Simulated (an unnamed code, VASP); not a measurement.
**One calculation of GaSb, two programs**

The input INCAR:

```
SYSTEM = GaSb
PREC = Accurate ; ENCUT = 520
EDIFF = 1E-6 ; ISMEAR = 0
SIGMA = 0.15 ; LREAL = .FALSE.
LASPH = .TRUE. ; NELM = 80
ALGO = Normal ; ISIF = 2
LWAVE = .FALSE. ; LCHARG = .FALSE.
NBANDS = 16
```

KPOINTS

```
regular mesh
0
G
  16 16 16
  0 0 0
```

Contents of POSCAR:

```
GaSb
1.0
   -1.6034952230      2.6496095718      2.5938200430
    1.6034952230     -2.6496095718      2.5938200430
    1.6034952230      2.6496095718     -2.5938200430
Ga Sb
1 1
Direct
    0.0000000000      0.0000000000      0.0000000000
    0.5000000000      0.5000000000      0.0000000000
```

Input for the unnamed code:

```yaml
crystal:
  lattice:
    - [-1.603495223, 2.6496095718, 2.593820043]
    - [1.603495223, -2.6496095718, 2.593820043]
    - [1.603495223, 2.6496095718, -2.593820043]
  atoms:
    - { symbol: Ga, position: [0.0, 0.0, 0.0] }
    - { symbol: Sb, position: [0.5, 0.5, 0.0] }
basis:
  ecutwfc: 420
  xc_grid: 3
kpoints:
  mp_grid: { grid: [16, 16, 16] }
hamiltonian:
  xc: lda
  pseudopotentials: { kind: paw, paw: { folder: soft_1 } }
scf:
  occupations: { method: gaussian, width: 0.15 }
  convergence: { dr2_threshold: 1.0e-11 }
output:
  forces: true
  eigenvalues: true
  stress: true
```

Alike in both runs: task single point; functional LDA; k mesh 16 × 16 × 16; occupations gaussian, width 0.15 eV; no spin polarisation.

|  | VASP | unnamed code |
| --- | --- | --- |
| version | VASP 6.6.1 | unnamed code |
| potentials or method | VASP PAW LDA potentials, release 64 (Ga_d, Sb) | scalar-relativistic, plane waves, PAW |
| plane-wave cutoff (eV) | 520 | 420 |
| valence electrons in the cell | 18 | 28 |

```csv
,VASP,unnamed code,unnamed code less VASP
gap on the k mesh at the Fermi level (eV),none,none,-
pressure (GPa),2.6,2.5,-0.17
"traceless stress, the component that is largest in VASP (GPa)",13.31,13.13,-0.174
```

The unnamed code warns that its potentials were made for another functional, while VASP's fit it. LDA's correlation is that of Perdew and Zunger in VASP and of Perdew and Wang (1992) in the unnamed code. A gap of «none» marks a metal or a gap that the smearing closes. VASP's potentials hold 18 valence electrons a cell and the unnamed code's 28, so a difference there can come from the potentials and not from the codes.

Neither program's run includes spin-orbit coupling.

Cost of the runs:

|  | unnamed code | VASP |
| --- | --- | --- |
| wall time | 30 s | not given |
| run on | 2 threads | 1 core |
| processor | Arm Neoverse N1 | Intel Xeon 6975P-C (Granite Rapids) |
| launch command | `dft run input.yaml --threads 2 --pin off --max-ram 4096MiB --backend cpu --events-out ev --progress --plain --runs-dir out` | `mpirun -np 1 vasp_std > vasp.out` |

Each run was timed once on a shared host, so it is rough. A time includes anything else that the run computed. The unnamed code was a development build.
